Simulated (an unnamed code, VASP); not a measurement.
One calculation of BP, two programs

```
B P
1.0
    -0.01810    2.26464    2.26464
     2.26464   -0.01810    2.26464
     2.26464    2.26464   -0.01810
B P
1 1
Direct
  0.99965 0.99965 0.99965
  0.25035 0.25035 0.25035
```

Change from the starting cell: strained cell.

Alike in both runs: functional PBEsol; k mesh 9 × 9 × 9; occupations gaussian, width 0.02 eV; no spin polarisation.

The unnamed code relaxed the structure, and its values are those at the end. VASP's run is a single point on that final structure, the one shown.

|  | VASP | unnamed code |
| --- | --- | --- |
| version | VASP 6.6.1 | unnamed code |
| potentials or method | VASP PAW PBE potentials, release 64 (B, P), cutoff 500 eV | scalar-relativistic, plane waves, PAW |
| valence electrons in the cell | 8 | 8 |

```tsv
	VASP	unnamed code	unnamed code less VASP
gap on the k mesh at the Fermi level (eV)	1.08	1.08	+0.004
least direct gap on the mesh (eV)	3.22	3.22	+0.006
pressure (GPa)	-2.8	-2.9	-0.11
```

VASP's potentials were made for PBE, not for PBEsol, and the unnamed code warns of the same on its side. The functional is the same, so the differences come from potentials, cutoffs and numerics. The unnamed code's warnings: stress scf threshold loose.

Time and hardware:

- unnamed code: 3.1 s of wall time on 3 threads of an Intel Xeon at 2.3 GHz, started by `dft run input.yaml --threads 3 --pin off --max-ram 6144MiB --backend cpu --events-out ev --progress --plain --runs-dir out`.

Each run was timed once on a shared host, so it is rough. The unnamed code's time covers its whole relaxation, of 4 steps. The unnamed code was a development build. These times show the scale of the cost.
